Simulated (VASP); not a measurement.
# Mg3CdS2 (I4/mmm) in VASP: single point with PBE

Aim: the single point of Mg3CdS2 with PBE.

Program: VASP 6.6.1. These are calculated values, not measurements. Logs are shortened: lines on timing, memory, paths and dates and some standing lists are left out, and cuts for length are marked.

### Step 1. The cell of the first run

It takes space group I4/mmm (No. 139, tetragonal). Conventional cell: a = 5.119 Å, b = 5.119 Å, c = 12.975 Å, α = 90.00°, β = 90.00°, γ = 90.00°. Mg (site symmetry 4mm) has 1 Cd at 3.11 Å and 5 Mg at 3.38 to 3.63 Å and 8 S at 4.02 to 4.24 Å within 4.3 Å. Mg (site symmetry 4/mmm) has 4 S at 2.56 Å and 2 Mg at 3.38 Å within 3.4 Å. Cd (site symmetry 4/mmm) has 4 S at 2.56 Å and 2 Mg at 3.11 Å within 3.4 Å. S (site symmetry mmm) has 2 Mg at 2.56 Å and 2 Cd at 2.56 Å within 3.4 Å.

The cell was generated, and may not be a known phase.

### Step 2. Single point, PBE

The input, INCAR:

```
PREC = Accurate ; ENCUT = 600
EDIFF = 1E-6 ; ISMEAR = 0
SIGMA = 0.2 ; LREAL = False
LASPH = True ; NELM = 120
ALGO = Normal ; ISIF = 2
LWAVE = False ; LCHARG = False
GGA = PE ; NBANDS = 24
GGA_COMPAT = False
```

The input, KPOINTS:

```
regular mesh
0
Gamma
  5 5 5
```

The input, POSCAR:

```
Mg3CdS2
1.0
   -2.5593991015      2.5593991015      6.4877043451
    2.5593991015     -2.5593991015      6.4877043451
    2.5593991015      2.5593991015     -6.4877043451
Mg Cd S
3 1 2
Direct
    0.2605893877      0.2605893877      0.0000000000
    0.7394106123      0.7394106123      0.0000000000
    0.0000000000      0.0000000000      0.0000000000
    0.5000000000      0.5000000000      0.0000000000
    0.5000000000      0.0000000000      0.5000000000
    0.0000000000      0.5000000000      0.5000000000
```

Potentials or basis: VASP PAW PBE potentials, release 64 (Mg, Cd, S).

Run with:

```bash
$ cat potpaw_PBE.64/Mg/POTCAR potpaw_PBE.64/Cd/POTCAR potpaw_PBE.64/S/POTCAR > POTCAR
$ mpirun -np 1 vasp_std > vasp.out
```

OUTCAR:

```text
PREC = Accurate
   ENCUT = 600
   EDIFF = 1E-6
   ISMEAR = 0
   LREAL = False
   LASPH = True
   NELM = 120
   ISIF = 2
   GGA = PE

 ion  position               nearest neighbor table
   1  0.261  0.261  0.000-   4 3.11   3 3.38   2 3.63   2 3.63   2 3.63   2 3.63
   2  0.739  0.739  0.000-   4 3.11   3 3.38   1 3.63   1 3.63   1 3.63   1 3.63
   3  0.000  0.000  0.000-   5 2.56   6 2.56   6 2.56   5 2.56   1 3.38   2 3.38   4 3.62   4 3.62
                             4 3.62   4 3.62
   4  0.500  0.500  0.000-   5 2.56   6 2.56   5 2.56   6 2.56   1 3.11   2 3.11   3 3.62   3 3.62
                             3 3.62   3 3.62
   5  0.500  0.000  0.500-   3 2.56   4 2.56   4 2.56   3 2.56
   6  0.000  0.500  0.500-   3 2.56   4 2.56   3 2.56   4 2.56

  LATTYP: Found a body centered tetragonal cell.
 ALAT       =     5.1187982030
 C/A-ratio  =     2.5348545060

  Lattice vectors:

 A1 = (  -2.5593991015,   2.5593991015,   6.4877043451)
 A2 = (   2.5593991015,  -2.5593991015,   6.4877043451)
 A3 = (   2.5593991015,   2.5593991015,  -6.4877043451)

Analysis of symmetry for initial positions (statically):
=====================================================================
 Subroutine PRICEL returns:
 Original cell was already a primitive cell.

 Routine SETGRP: Setting up the symmetry group for a
 body centered tetragonal supercell.

 Subroutine GETGRP returns: Found 16 space group operations
 (whereof 16 operations were pure point group operations)
 out of a pool of 16 trial point group operations.

The static configuration has the point symmetry D_4h.

Analysis of symmetry for dynamics (positions and initial velocities):
=====================================================================
 Subroutine PRICEL returns:
 Original cell was already a primitive cell.

 Routine SETGRP: Setting up the symmetry group for a
 body centered tetragonal supercell.

 Subroutine GETGRP returns: Found 16 space group operations
 (whereof 16 operations were pure point group operations)
 out of a pool of 16 trial point group operations.

The dynamic configuration has the point symmetry D_4h.

 Subroutine INISYM returns: Found 16 space group operations
 (whereof 16 operations are pure point group operations),
 and found     1 'primitive' translations

----------------------------------------------------------------------------------------

                                     Primitive cell

  volume of cell :     169.9914

  direct lattice vectors                    reciprocal lattice vectors
    -2.559399101  2.559399101  6.487704345     0.000000000  0.195358356  0.077068863
     2.559399101 -2.559399101  6.487704345     0.195358356  0.000000000  0.077068863
     2.559399101  2.559399101 -6.487704345     0.195358356  0.195358356  0.000000000

  length of vectors
     7.429088450  7.429088450  7.429088450     0.210010706  0.210010706  0.276278436

  position of ions in fractional coordinates (direct lattice)
     0.260589388  0.260589388  0.000000000
     0.739410612  0.739410612  0.000000000
     0.000000000  0.000000000  0.000000000
     0.500000000  0.500000000  0.000000000
     0.500000000  0.000000000  0.500000000
     0.000000000  0.500000000  0.500000000

  ion indices of the primitive-cell ions
   primitive index   ion index
                 1           1
                 2           2
                 3           3
                 4           4
                 5           5
                 6           6

----------------------------------------------------------------------------------------

 KPOINTS: regular mesh

Automatic generation of k-mesh.
 Grid dimensions read from file:
 generate k-points for:    5    5    5

 Generating k-lattice:

  Cartesian coordinates                     Fractional coordinates (reciprocal lattice)
     0.000000000  0.039071671  0.015413773     0.200000000  0.000000000  0.000000000
     0.039071671  0.000000000  0.015413773     0.000000000  0.200000000  0.000000000
     0.039071671  0.039071671  0.000000000     0.000000000  0.000000000  0.200000000

  Length of vectors
     0.042002141  0.042002141  0.055255687

  Shift w.r.t. Gamma in fractional coordinates (k-lattice)
     0.000000000  0.000000000  0.000000000

 Subroutine IBZKPT returns following result:
 ===========================================

 Found     18 irreducible k-points:

 Following reciprocal coordinates:
            Coordinates               Weight
  0.000000  0.000000  0.000000      1.000000
  0.200000  0.000000  0.000000      8.000000
  0.400000  0.000000  0.000000      8.000000
  0.200000  0.200000  0.000000      8.000000
  0.400000  0.200000  0.000000     16.000000
 -0.400000  0.200000 -0.000000     16.000000
[... 10 lines left out ...]
 -0.400000  0.400000  0.400000      4.000000
 -0.400000 -0.400000  0.400000      2.000000
   k-points           NKPTS =     18   k-points in BZ     NKDIM =     18   number of bands    NBANDS=     24
   number of dos      NEDOS =    301   number of ions     NIONS =      6
   total plane-waves  NPLWV = 216000
   dimension x,y,z NGX =    60 NGY =   60 NGZ =   60
   dimension x,y,z NGXF=   120 NGYF=  120 NGZF=  120
   ions per type =               3   1   2
   NGX,Y,Z   is equivalent  to a cutoff of  13.43, 13.43, 13.43 a.u.
   NGXF,Y,Z  is equivalent  to a cutoff of  26.85, 26.85, 26.85 a.u.
 SYSTEM =  unknown system
   PREC   = accura    normal or accurate (medium, high low for compatibility)
   ISTART =      0    job   : 0-new  1-cont  2-samecut
   ICHARG =      2    charge: 1-file 2-atom 10-const
   ISPIN  =      1    spin polarized calculation?
   LNONCOLLINEAR =      F non collinear calculations
   LSORBIT =      F    spin-orbit coupling
   LASPH  =      T    aspherical Exc in radial PAW
   ENCUT  =  600.0 eV  44.10 Ry    6.64 a.u.  14.84 14.84 14.84*2*pi/ulx,y,z
   NELM   =    120;   NELMIN=  2; NELMDL= -5     # of ELM steps
   EDIFF  = 0.1E-05   stopping-criterion for ELM
   LREAL  =      F    real-space projection
   EDIFFG = 0.1E-04   stopping-criterion for IOM
   NSW    =      0    number of steps for IOM
   IBRION =     -1    ionic relax: 0-MD 1-quasi-New 2-CG
   NFREE  =      0    steps in history (QN), initial steepest desc. (CG)
   ISIF   =      2    stress and relaxation
   ISYM   =      2    0-nonsym 1-usesym 2-fastsym
   POTIM  = 0.5000    time-step for ionic-motion
   TEBEG  =    0.0;   TEEND  =   0.0 temperature during run
   PSTRESS=    0.0 pullay stress
   NELECT =      30.0000    total number of electrons
   NUPDOWN=      -1.0000    fix difference up-down
   EMIN   =  10.00;   EMAX   =-10.00  energy-range for DOS
   EFERMI =   0.00;   METHOD = LEGACY
   ISMEAR =     0;   SIGMA  =   0.20  broadening in eV -4-tet -1-fermi 0-gaus
   EFERMI_NEDOS =   21; number of points for ismear=-14 and -15
   IALGO  =     38    algorithm
   IMIX   =      4    mixing-type and parameters
     AMIX     =   0.40;   BMIX     =  1.00
     AMIX_MAG =   1.60;   BMIX_MAG =  1.00
  volume/ion in A,a.u.               =      28.33       191.19
  Fermi-wavevector in a.u.,A,eV,Ry     =   0.918275  1.735289 11.472834  0.843229
  Thomas-Fermi vector in A             =   2.043339
   LORBIT       =      0    0 simple, 1 ext, 2 COOP (PROOUT), +10 PAW based schemes
   GGA     = PE    functional components
   LHFCALC =     F    Hartree Fock is set to
   AEXX    =    0.0000 exact exchange contribution
   IVDW    =     0    specifies the selected vdW correction
   LEPSILON=     F    determine dielectric tensor
   LRPA    =     F    only Hartree local field effects (RPA)
 non-spin polarized calculation
 Gauss-broadening in eV      SIGMA  =   0.20
  energy-cutoff  :      600.00
  volume of cell :      169.99
 maximum number of plane-waves:      5702
   NGX = 29   NGY = 29   NGZ = 29

 number of electron      29.9999998 magnetization

 Free energy of the ion-electron system (eV)
  ---------------------------------------------------
  ext. energy  EPLUGINS =         0.00000000
  ---------------------------------------------------
  free energy    TOTEN  =       -14.43307346 eV

  energy without entropy =      -14.42549085  energy(sigma->0) =      -14.42928215

 E-fermi :   1.7232     XC(G=0):  -8.0775

 val. band max:        1.5303501475   @ k =   0.2000   0.0000   0.0000
 cond. band min:       1.8369346442   @ k =  -0.4000  -0.4000   0.4000
 fundamental gap:      0.3065844967
 Fermi energy:         1.7232163852

 k-point     1 :       0.0000    0.0000    0.0000
  band No.  band energies     occupation
      1     -11.4747      2.00000
      2     -10.6407      2.00000
      3      -6.8719      2.00000
      4      -6.8661      2.00000
      5      -6.8661      2.00000
      6      -6.8115      2.00000
[... 16 lines left out ...]
     23       8.4708      0.00000
     24       8.4708      0.00000

 k-point     2 :       0.2000    0.0000    0.0000
  band No.  band energies     occupation
      1     -11.3533      2.00000
      2     -10.6491      2.00000
      3      -6.9299      2.00000
      4      -6.8816      2.00000
      5      -6.8655      2.00000
      6      -6.8334      2.00000
[... 16 lines left out ...]
     23       7.2002      0.00000
     24       7.8863      0.00000

 k-point     3 :       0.4000    0.0000    0.0000
  band No.  band energies     occupation
      1     -11.0951      2.00000
      2     -10.7063      2.00000
      3      -7.2223      2.00000
      4      -6.9065      2.00000
      5      -6.8678      2.00000
      6      -6.8645      2.00000
[... 16 lines left out ...]
     23       7.2683      0.00000
     24       7.8751      0.00000
[... 352 lines left out ...]
 k-point    17 :      -0.4000    0.4000    0.4000
  band No.  band energies     occupation
      1     -11.3495      2.00000
      2     -10.6500      2.00000
      3      -6.9218      2.00000
      4      -6.8814      2.00000
      5      -6.8650      2.00000
      6      -6.8334      2.00000
[... 16 lines left out ...]
     23       6.5238      0.00000
     24       6.8410      0.00000

 k-point    18 :      -0.4000   -0.4000    0.4000
  band No.  band energies     occupation
      1     -11.4705      2.00000
      2     -10.6415      2.00000
      3      -6.8655      2.00000
      4      -6.8655      2.00000
      5      -6.8607      2.00000
      6      -6.8114      2.00000
[... 16 lines left out ...]
     23       6.4816      0.00000
     24       6.4816      0.00000

------------------------ aborting loop because EDIFF is reached ----------------------------------------

  FORCE on cell =-STRESS in cart. coord.  units (eV):
  Direction    XX          YY          ZZ          XY          YZ          ZX
  --------------------------------------------------------------------------------------
  -------------------------------------------------------------------------------------
  Total        0.1221063      0.1221063      0.1453440      0.0000000      0.0000000      0.0000000
  in kB        1.1508576      1.1508576      1.3698740      0.0000000      0.0000000      0.0000000
  external PRESSURE =       1.2238631 kB  Pullay stress =       0.0000000 kB

 VOLUME and BASIS-vectors are now :
 -----------------------------------------------------------------------------
  energy-cutoff  :      600.00
  volume of cell :      169.99
      direct lattice vectors                 reciprocal lattice vectors
    -2.559399101  2.559399101  6.487704345     0.000000000  0.195358356  0.077068863
     2.559399101 -2.559399101  6.487704345     0.195358356  0.000000000  0.077068863
     2.559399101  2.559399101 -6.487704345     0.195358356  0.195358356  0.000000000

 POSITION                                       TOTAL-FORCE (eV/Angst)
 -----------------------------------------------------------------------------------
      0.00000      0.00000      3.38125        -0.000000     -0.000000     -0.003739
      0.00000      0.00000      9.59415         0.000000      0.000000      0.003739
      0.00000      0.00000      0.00000         0.000000      0.000000     -0.000000
      0.00000      0.00000      6.48770         0.000000      0.000000      0.000000
      0.00000      2.55940      0.00000         0.000000      0.000000     -0.000000
      2.55940      0.00000      0.00000         0.000000      0.000000     -0.000000
 -----------------------------------------------------------------------------------
    total drift:                               -0.000000     -0.000000      0.000000

  FREE ENERGIE OF THE ION-ELECTRON SYSTEM (eV)
  ---------------------------------------------------
  free  energy   TOTEN  =       -14.4330734625 eV

  energy  without entropy=      -14.4254908458  energy(sigma->0) =      -14.42928215
```

Run time: 3.4 min. Hardware: 1 thread of Intel Xeon 8481C, shared host; peak memory 0.54 GiB.

Results:

```yaml
Free_energy: -14.4331 eV
Pressure: 0.1 GPa
Largest_force: 0.004 eV/Å
Band_gap_on_the_k_mesh: 0.31 eV (least direct gap 0.42 eV)
```

Forces on the atoms (eV/Å):
```
Mg   0.000  0.000 -0.004
Mg   0.000  0.000  0.004
Mg   0.000  0.000  0.000
Cd   0.000  0.000  0.000
S    0.000  0.000  0.000
S    0.000  0.000  0.000
```
